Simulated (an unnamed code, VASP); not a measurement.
## Au in VASP and in the unnamed code

```
Au
1.0
    -1.52469    1.52469    1.72356
     1.52469   -1.52469    1.72356
     1.52469    1.52469   -1.72356
Au
1
Direct
  0.00000 0.00000 0.00000
```

Change from the starting cell: strain -0.080 along x and y, +0.040 along z, atoms carried along.

Alike in both runs: task single point; functional r2SCAN; k mesh 24 × 24 × 24; occupations gaussian, width 0.15 eV; no spin polarisation.

|  | VASP | unnamed code |
| --- | --- | --- |
| version | VASP 6.6.1 | unnamed code |
| potentials or method | VASP PAW PBE potentials, release 64 (Au) | scalar-relativistic, plane waves, PAW |
| plane-wave cutoff (eV) | 520 | 500 |
| valence electrons in the cell | 11 | 19 |

VASP gave:

* gap on the k mesh at the Fermi level (eV): none
* pressure (GPa): 19.1
* traceless stress, the component that is largest in VASP (GPa): 0.74

Q: Estimate the unnamed code's values.

A: gap on the k mesh at the Fermi level (eV): none; pressure (GPa): 18.6; traceless stress, the component that is largest in VASP (GPa): 0.70.

VASP's potentials were made for PBE, not for r2SCAN. A gap of «none» marks a metal or a gap that the smearing closes. With one functional, cell and mesh, what is left measures potentials, basis and numerics. VASP's potentials hold 11 valence electrons a cell and the unnamed code's 19, so a difference there can come from the potentials and not from the codes.

Neither program's run includes spin-orbit coupling.

How long it took:

|  | VASP | unnamed code |
| --- | --- | --- |
| wall time | not given | 8.2 s |
| run on | 1 core | 1 thread |
| processor | AMD EPYC 7R13 (Zen 3) | AMD EPYC 9R45 (Zen 5) |
| launch command | `mpirun -np 1 vasp_std > vasp.out` | `dft run input.yaml --threads 1 --pin off --max-ram 2560MiB --backend cpu --events-out ev --progress --plain --runs-dir out` |

Each time is that of a single run on a host shared with other jobs, which can slow it. A run may also have computed things that aren't shown. The unnamed code was a development build.
